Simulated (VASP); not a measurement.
The system is CeO2.

```
Ce O
1.0
     3.23413    0.00000    0.00000
    -1.61707    2.80084    0.00000
     0.00000    0.00000    5.21733
Ce O
1 2
Direct
  0.00000 0.00000 0.00000
  0.33333 0.66667 0.25200
  0.66667 0.33333 0.74800
```

| Quantity | Value |
| --- | --- |
| Program | VASP 6.6.1 |
| Task | relaxation of cell and atoms |
| Functional | PBEsol |
| Potentials or basis | VASP PAW PBE potentials, release 64 (Ce, O) |
| Cutoff | 600 eV |
| k mesh | 12 × 12 × 8 |
| Occupations | gaussian, width 0.05 eV |
| Spin | no spin polarisation |

At the start: pressure 7.4 GPa; volume 15.75 Å³/atom.

Q: How do energy, volume and symmetry change on relaxing?

A: Over 35 steps the energy falls by 639.4 meV/atom and the volume is 18.17 Å³/atom (+15.3 %); space group P-3m1 (No. 164, to 0.1 Å) before and after.

The path:
| step | energy change (eV) | largest force (eV/Å) | pressure (GPa) | volume (Å³) |
| --- | --- | --- | --- | --- |
| 1 | 0.0000 | 2.6653 | 7.39 | 47.26 |
| 2 | -1.6206 | 1.7520 | -8.74 | 51.60 |
| 3 | -1.6452 | 1.6219 | -10.11 | 51.95 |
| 4 | -1.7645 | 0.8789 | 12.39 | 45.30 |
| 5 | -1.8841 | 0.2587 | 1.30 | 47.95 |
| 6 | -1.8842 | 0.2175 | 1.69 | 47.85 |
| 7 | -1.8936 | 0.1131 | 0.03 | 48.43 |
| 8 | -1.8936 | 0.1093 | -0.02 | 48.45 |
| 9 | -1.8967 | 0.0272 | 0.60 | 48.58 |
| 10 | -1.8984 | 0.1061 | 1.61 | 48.78 |
| 11 | -1.8995 | 0.1081 | 1.48 | 48.92 |
| 12 | -1.9024 | 0.1124 | 1.13 | 49.36 |
| 13 | -1.9063 | 0.1200 | 0.47 | 50.24 |
| 14 | -1.9072 | 0.1410 | -0.67 | 52.02 |
| 15 | -1.9103 | 0.1521 | -0.37 | 52.48 |
| 16 | -1.9143 | 0.1921 | 0.57 | 53.73 |
| 17 | -1.9144 | 0.2029 | 0.85 | 54.08 |
| 18 | -1.9173 | 0.0793 | -0.06 | 54.92 |
| 19 | -1.9175 | 0.0241 | -0.47 | 55.29 |
| 20 | -1.9175 | 0.0347 | -0.39 | 55.22 |
| 21 | -1.9181 | 0.0175 | -0.11 | 55.31 |
| 22 | -1.9182 | 0.0127 | -0.01 | 55.33 |
| 23 | -1.9181 | 0.0060 | 0.12 | 55.36 |
| 24 | -1.9182 | 0.0123 | 0.00 | 55.34 |
| 25 | -1.9182 | 0.0124 | -0.01 | 55.33 |
| 26 | -1.9182 | 0.0136 | -0.04 | 55.33 |
| 27 | -1.9182 | 0.0145 | -0.01 | 55.30 |
| 28 | -1.9182 | 0.0140 | 0.01 | 55.26 |
| 29 | -1.9182 | 0.0156 | 0.04 | 55.18 |
| 30 | -1.9183 | 0.0171 | 0.10 | 55.01 |
| 31 | -1.9182 | 0.0222 | 0.22 | 54.67 |
| 32 | -1.9183 | 0.0215 | 0.18 | 54.67 |
| 33 | -1.9183 | 0.0188 | 0.16 | 54.64 |
| 34 | -1.9183 | 0.0121 | 0.10 | 54.60 |
| 35 | -1.9183 | 0.0013 | -0.01 | 54.51 |

Final structure:
```cif
data_structure
_symmetry_space_group_name_H-M 'P 1'
_symmetry_Int_Tables_number 1
_cell_length_a 3.5818
_cell_length_b 3.5818
_cell_length_c 4.9058
_cell_angle_alpha 90.000
_cell_angle_beta 90.000
_cell_angle_gamma 120.000
_cell_volume 54.51
loop_
_atom_site_label
_atom_site_type_symbol
_atom_site_fract_x
_atom_site_fract_y
_atom_site_fract_z
_atom_site_occupancy
Ce1 Ce 0.00000 0.00000 0.00000 1
O1 O 0.33333 0.66667 0.18182 1
O2 O 0.66667 0.33333 0.81818 1
```

Caveat: the volume moved by over 15 % at a fixed basis, so the end points are rough; the PAW data sets were made with another functional, which shifts forces and pressure a little.

Timing: the PBEsol cell relaxation behind this (3 atoms in its input) took 36 min of wall time on one MPI rank of Intel Xeon Platinum 8488C (Sapphire Rapids). Command: `mpirun -np 1 vasp_std > vasp.out`. The host was shared with other jobs, which can slow a run.
